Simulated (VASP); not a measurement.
Runs of VASP 6.6.1 on Ag. The structure is that of space group P6_3/mmc (No. 194), or close to it. The cells are those of the table. This isn't the form of Ag at room conditions, which is fcc.

| task | cell | k mesh | cutoff (eV) | gap on the mesh (eV) | pressure (GPa) |
| --- | --- | --- | --- | --- | --- |
| single point | a = 2.934, b = 2.934, c = 9.580 Å, angles 90.0, 90.0, 120.0°, 4 atoms | 18 × 18 × 6 | 520 | none | -0.1 |
| single point | a = 2.736, b = 2.736, c = 8.938 Å, angles 90.0, 90.0, 120.0°, 4 atoms | 6 × 6 × 2 | 520 | none | 35.0 |
| single point | a = 2.944, b = 2.944, c = 9.557 Å, angles 90.0, 90.0, 120.0°, 4 atoms | 12 × 12 × 2 | 520 | none | (a) |
| relaxation of cell and atoms | relaxed from a = 2.736, b = 2.736, c = 8.938 Å, angles 90.0, 90.0, 120.0°, 4 atoms | 12 × 12 × 2 | 600 | none | 0.0 |

Alike in all rows: level PBE; potentials or basis VASP PAW PBE potentials, release 64 (Ag); no spin polarisation; smearing gaussian 0.1 eV.

Task: Estimate the missing entries.

Result: (a) -0.2.

Caveats: some runs use coarse meshes.

A k mesh can miss the band edges, and the runs leave out spin-orbit coupling on Ag.

A gap of «none» marks levels without a gap at the run's occupations.

Wall time of the runs with 4 atoms in the input: PBE single point (3 runs), 11 s to 3 min each; PBE cell relaxation, 2.2 min. They ran on one MPI rank of AMD EPYC 9R45 (Zen 5). Launch command: `mpirun -np 1 vasp_std > vasp.out`. This isn't a like-for-like benchmark. The hosts were shared, so the times are rough.
